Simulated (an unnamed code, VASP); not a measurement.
One calculation of MnSe, two programs

Contents of INCAR:

```
PREC = Accurate
ENCUT = 500
EDIFF = 1E-6
ISMEAR = 0
SIGMA = 0.1
LREAL = False
LASPH = True
NELM = 200
ALGO = Normal
ISIF = 2
LWAVE = False
LCHARG = False
ISPIN = 2
MAGMOM = 5 -5 0 0
LORBIT = 11
LMAXMIX = 4
LDAU = True
LDAUTYPE = 2
LDAUL = 2 -1
LDAUU = 1.9 0
LDAUJ = 0 0
LDAUPRINT = 1
GGA = PS
NBANDS = 31
GGA_COMPAT = False
```

File KPOINTS:

```
Automatic mesh
0
Gamma
  6 6 4
```

Contents of POSCAR:

```
MnSe
1.0
    0.0000000000      2.7200000000     -2.7200000000
    0.0000000000      2.7200000000      2.7200000000
    5.4400000000      0.0000000000      0.0000000000
Mn Se
2 2
Direct
    0.0000000000      0.0000000000      0.0000000000
    0.5000000000      0.5000000000      0.5000000000
    0.0000000000      1.0000000000      0.5000000000
    0.5000000000      1.5000000000      1.0000000000
```

Input for the unnamed code:

```yaml
crystal:
  lattice:
    - [0.0, 2.72, -2.72]
    - [0.0, 2.72, 2.72]
    - [5.44, 0.0, 0.0]
  atoms:
    - { symbol: Mn, position: [0.0, 0.0, 0.0], spin: 5.0 }
    - { symbol: Se, position: [0.0, 1.0, 0.5] }
    - { symbol: Mn, position: [0.5, 0.5, 0.5], spin: -5.0 }
    - { symbol: Se, position: [0.5, 1.5, 1.0] }
basis:
  ecutwfc: 420
kpoints:
  mp_grid: { grid: [6, 6, 4] }
hamiltonian:
  xc: pbesol
  pseudopotentials: { kind: paw }
  hubbard: { sites: [{ species: Mn, l: d, u_eff: 1.9 }] }
scf:
  occupations: { method: gaussian, width: 0.1 }
  lower_state_search: "off"
output:
  forces: true
  stress: true
  eigenvalues: true
  populations: true
magnetization:
  spin_polarized: true
```

Alike in both runs: task single point; functional PBEsol; k mesh 6 × 6 × 4; occupations gaussian, width 0.1 eV; collinear spin; Hubbard terms Mn d U = 1.9 eV.

```csv
,VASP,unnamed code
version,VASP 6.6.1,unnamed code
potentials or method,"VASP PAW PBE potentials, release 64 (Mn_pv, Se)","scalar-relativistic, plane waves, PAW"
plane-wave cutoff (eV),500,420
valence electrons in the cell,38,62
```

|  | VASP | unnamed code | unnamed code less VASP |
| --- | --- | --- | --- |
| pressure (GPa) | -1.3 | -1.1 | +0.17 |
| net moment per atom (μB) | 0.00 | 0.00 | 0.000 |
| size of the moment on the site where the two differ most (μB) | 4.45 | 4.44 | -0.011 |

VASP's potentials were made for PBE, not for PBEsol. Site moments also hang on the region over which each program counts them. The programs project onto different local orbitals, so the same U acts differently, and such runs can settle in different states. VASP's potentials hold 38 valence electrons a cell and the unnamed code's 62, so a difference there can come from the potentials and not from the codes. The unnamed code's warnings: filled band counts differ across k points.

Time and hardware:

|  | unnamed code | VASP |
| --- | --- | --- |
| wall time | 8.3 s | not given |
| run on | 2 threads | 1 core |
| processor | Arm Neoverse V2 | AMD EPYC 7R13 (Zen 3) |
| launch command | `dft run input.yaml --threads 2 --pin off --max-ram 5120MiB --backend cpu --events-out ev --progress --plain --runs-dir out` | `mpirun -np 1 vasp_std > vasp.out` |

Each run was timed once on a shared host, so it is rough. A run may also have computed things that aren't shown. The unnamed code was a development build. These times show the scale of the cost.
